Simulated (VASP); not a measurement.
A run of VASP 6.6.1:

The input INCAR:

```
ALGO     = Normal         # electronic algorithm
EDIFF    = 1E-7           # SCF threshold, eV
EDIFFG   = -0.02          # ionic threshold
ENCUT    = 500            # plane-wave cutoff, eV
GGA      = PE             # functional
GGA_COMPAT= F            
IBRION   = 2              # ionic algorithm
ISIF     = 3              # what is computed and relaxed
ISMEAR   = 0              # smearing method
LASPH    = T              # aspherical terms in the spheres
LCHARG   = F              # write CHGCAR
LREAL    = F              # projectors in reciprocal space
LWAVE    = F              # write WAVECAR
NELM     = 120            # most SCF steps
NELMIN   = 4            
NSW      = 80             # ionic steps
PREC     = Accurate       # precision mode
SIGMA    = 0.1            # smearing width, eV
```

The input KPOINTS:

```
k-points
0
Gamma
  5 5 5
```

The input POSCAR:

```
GaGe3
1.0
    4.2641838935      0.0000000000      0.0000000000
    0.0000000000      4.2641838935      0.0000000000
    0.0000000000      0.0000000000      4.2641838935
Ga Ge
1 3
Direct
    0.0000000000      0.0000000000      0.0000000000
    0.0000000000      0.5000000000      0.5000000000
    0.5000000000      0.0000000000      0.5000000000
    0.5000000000      0.5000000000      0.0000000000
```

Potentials or basis: VASP PAW PBE potentials, release 64 (Ga_d, Ge_d).

Command:

```bash
$ cat potpaw_PBE.64/Ga_d/POTCAR potpaw_PBE.64/Ge_d/POTCAR > POTCAR
$ mpirun -np 1 vasp_std > vasp.out
```

Hardware: 1 thread of Intel Xeon 8481C, with other jobs on the host.

Question: How long does it take, and how much memory?

Answer: It took 18 s on 1 thread of Intel Xeon 8481C, on a shared host, peak memory 0.18 GiB. Counts: scf iterations 12, k points 10, ion steps 1.
